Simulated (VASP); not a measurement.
# ZnSi2N: single point with PBE

ZnSi2N:

```
Zn Si N
1.0
     2.80194    0.00000    0.00000
    -1.40097    2.42655    0.00000
     0.00000    0.00000    7.80973
Zn Si N
1 2 1
Direct
  0.66667 0.33333 0.24372
  0.66667 0.33333 0.93082
  0.33333 0.66667 0.56734
  0.33333 0.66667 0.82290
```

The cell was generated, and may not be a known phase.

```yaml
Program: VASP 6.6.1
Task: single point
Functional: PBE
Potentials_or_basis: VASP PAW PBE potentials, release 64 (Zn, Si, N)
Cutoff: 600 eV
k_mesh: 6 × 6 × 2
Occupations: gaussian, width 0.1 eV
Spin: no spin polarisation
Dipole_correction: no
Further_INCAR_settings: ALGO = Normal; EDIFF = 1e-06; NBANDS = 20
```

```
Pressure               : 0.1 GPa
Largest force          : 0.012 eV/Å
Band gap on the k mesh : zero (an odd number of electrons rules out a gap without spin polarisation)
```

Forces on the atoms (eV/Å):
```
Zn   0.000  0.000  0.012
Si   0.000  0.000 -0.011
Si   0.000  0.000  0.007
N    0.000  0.000 -0.007
```

Levels at points of the mesh, in eV from the Fermi level:
```csv
k point,band 8,band 9,band 10,band 11,band 12,band 13,band 14,band 15,band 16,band 17
"(0.00, 0.00, 0.00)",-6.93,-5.16,-4.05,-3.79,-3.79,3.43,4.48,7.37,7.86,7.86
"(0.50, 0.00, 0.00)",-6.70,-5.33,-4.69,-4.26,-2.86,-0.46,1.05,2.13,4.55,4.87
"(0.00, 0.00, 0.50)",-6.93,-6.93,-3.79,-3.79,-1.16,0.82,4.94,7.86,7.86,8.31
"(0.50, 0.00, 0.50)",-6.70,-5.33,-4.72,-3.82,-2.47,-1.55,0.58,2.65,4.46,5.05
```

Run time: 13 s on 1 thread of Intel Xeon 8481C (shared host), peak memory 0.19 GiB.

Caveat: the k points lie up to 0.43 Å⁻¹ apart, too coarse for converged energies and pressures of a metal; an odd number of electrons without spin polarisation forces a metal; a magnetic or distorted state may lie lower.
